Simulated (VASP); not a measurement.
Wanted: the native input for a VASP 6.6.1 run.

```
Task                   : single point
Functional             : PBE
Dispersion             : D3(BJ)
Potentials or basis    : VASP PAW PBE potentials, release 64 (Pt, S)
Cutoff                 : 400 eV
k mesh                 : 9 × 9 × 1
Occupations            : gaussian, width 0.02 eV
Spin                   : no spin polarisation
Dipole correction      : yes
Further INCAR settings : ALGO = Normal; EDIFF = 1e-06; NBANDS = 18; NELMDL = -8
```

The structure of PtS2 lies in POSCAR:

```
PtS2
1.0
    3.7540000000      0.0000000000      0.0000000000
   -1.8770000000      3.2510593658      0.0000000000
    0.0000000000      0.0000000000     32.0000000000
Pt S
1 2
Direct
    0.0000000000      0.0000000000      0.5000000000
    0.3333333333      0.6666666667      0.5408281250
    0.6666666667      0.3333333333      0.4591718750
```

One way to write it, as run:

INCAR

```
  ALGO = Normal
  DIPOL = 0.5 0.5 0.500
  EDIFF = 1E-6
  ENCUT = 400
  GGA = PE
  GGA_COMPAT = F
  IDIPOL = 3
  ISIF = 2
  ISMEAR = 0
  IVDW = 12
  LASPH = T
  LCHARG = T
  LDIPOL = T
  LELF = T
  LREAL = F
  LVACPOTAV = T
  LVHAR = T
  LWAVE = F
  NBANDS = 18
  NELM = 120
  NELMDL = -8
  PREC = Accurate
  SIGMA = 0.02
```

KPOINTS

```
k-points
0
Gamma
  9 9 1
```

Potentials or basis: VASP PAW PBE potentials, release 64 (Pt, S).

The run is started by

```sh
$ cat potpaw_PBE.64/Pt/POTCAR potpaw_PBE.64/S/POTCAR > POTCAR
$ mpirun -np 1 vasp_std > vasp.out
```

It gave:

```
Largest force              : 1.733 eV/Å
Band gap on the k mesh     : 1.54 eV (least direct gap 1.58 eV)
Dispersion energy per atom : -0.241 eV
```

Caveat: spin-orbit coupling is left out, which moves the levels of the heavy elements.

Wall time 98 s on 1 thread of Intel(R) Xeon(R) Processor (Emerald Rapids) (shared host), peak memory 0.33 GiB.
